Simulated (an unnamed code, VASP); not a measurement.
# Two plane-wave programs on BaTiO3

INCAR

```
SYSTEM = BaTiO3
ALGO     = Normal         ! electronic algorithm
EDIFF    = 1E-6           ! SCF threshold, eV
ENCUT    = 520            ! plane-wave cutoff, eV
GGA      = PE             ! functional
ISIF     = 2              ! what is computed and relaxed
ISMEAR   = 0              ! smearing method
LASPH    = .True.         ! aspherical terms in the spheres
LCHARG   = .False.        ! write CHGCAR
LDAU     = .True.         ! DFT+U
LDAUJ    = 0 0 0        
LDAUL    = -1 2 -1        ! shell
LDAUPRINT= 1            
LDAUTYPE = 2            
LDAUU    = 0 4 0          ! U, eV
LMAXMIX  = 4              ! l up to which the mixer works
LREAL    = .False.        ! projectors in reciprocal space
LWAVE    = .False.        ! write WAVECAR
NBANDS   = 28             ! bands
NELM     = 150            ! most SCF steps
PREC     = Accurate       ! precision mode
SIGMA    = 0.02           ! smearing width, eV
```

Contents of KPOINTS:

```
k-points
0
Gamma
  8 8 8
  0 0 0
```

File POSCAR:

```
BaTiO3
1.0
    4.0112014463      0.0000000000      0.0000000000
    0.0000000000      4.0112014463      0.0000000000
    0.0000000000      0.0000000000      4.1267667867
Ba Ti O
1 1 3
Direct
    0.0000000000      0.0000000000     -0.0044913172
    0.5000000000      0.5000000000      0.4811993323
    0.5000000000      0.5000000000      0.0315330395
    0.5000000000      0.0000000000      0.5173794727
    0.0000000000      0.5000000000      0.5173794727
```

Input for the unnamed code:

```yaml
crystal:
  lattice:
    - [4.0112014463, 0.0, 0.0]
    - [0.0, 4.0112014463, 0.0]
    - [0.0, 0.0, 4.1267667867]
  atoms:
    - { symbol: Ba, position: [0.0, 0.0, -0.0044913172] }
    - { symbol: Ti, position: [0.5, 0.5, 0.4811993323] }
    - { symbol: O, position: [0.5, 0.5, 0.0315330395] }
    - { symbol: O, position: [0.5, 0.0, 0.5173794727] }
    - { symbol: O, position: [0.0, 0.5, 0.5173794727] }
basis:
  ecutwfc: 420
kpoints:
  mp_grid: { grid: [8, 8, 8] }
  band_path:
    path:
      - [[0.0, 0.0, 0.0], [0.0, 0.5, 0.0], [0.5, 0.5, 0.0], [0.0, 0.0, 0.0], [0.0, 0.0, 0.5], [0.0, 0.5, 0.5], [0.5, 0.5, 0.5], [0.0, 0.0, 0.5]]
      - [[0.0, 0.5, 0.0], [0.0, 0.5, 0.5]]
      - [[0.5, 0.5, 0.0], [0.5, 0.5, 0.5]]
    npoints: 14
hamiltonian:
  xc: pbe
  hubbard: { sites: [{ species: Ti, l: d, u_eff: 4.0 }] }
scf:
  occupations: { method: gaussian, width: 0.02 }
  n_extra_bands: 12
output:
  forces: true
  stress: true
  eigenvalues: true
  populations: true
  dos: { projected: true, de: 0.02, nscf_kmesh: { grid: [12, 12, 12] } }
  bader: true
  write_density: true
  write_potential: true
  elf: true
  volumetric_format: npy
```

Alike in both runs: task single point; functional PBE; k mesh 8 × 8 × 8; occupations gaussian, width 0.02 eV; no spin polarisation; Hubbard terms Ti d U = 4.0 eV.

```csv
,VASP,unnamed code
version,VASP 6.6.1,unnamed code
potentials or method,"VASP PAW PBE potentials, release 64 (Ba_sv, Ti_sv, O)","scalar-relativistic, plane waves, PAW"
plane-wave cutoff (eV),520,420
valence electrons in the cell,40,40
```

```tsv
	VASP	unnamed code	unnamed code less VASP
gap on the k mesh at the Fermi level (eV)	2.23	2.27	+0.037
least direct gap on the mesh (eV)	2.70	2.72	+0.014
pressure (GPa)	3.5	0.0	-3.48
traceless stress, the component that is largest in VASP (GPa)	0.35	0.01	-0.336
rms of the force components (eV/Å)	0.206	0.001	-0.2053
```

The programs project onto different local orbitals, so the same U acts differently, and such runs can settle in different states. Atom by atom the forces differ by 0.205 eV/Å (rms over components).

Neither program's run includes spin-orbit coupling.

Time and hardware:

|  | unnamed code | VASP |
| --- | --- | --- |
| wall time | 49 s | not given |
| run on | 2 threads | 1 core |
| processor | Intel Xeon Platinum 8375C (Ice Lake) | Intel Xeon 6975P-C (Granite Rapids) |
| launch command | `dft run input.yaml --threads 2 --pin off --max-ram 5120MiB --backend cpu --events-out ev --progress --plain --runs-dir out` | `mpirun -np 1 vasp_std > vasp.out` |

Each run was timed once on a host shared with other jobs, which can slow it. A run may also have computed things that aren't shown. The unnamed code was a development build.
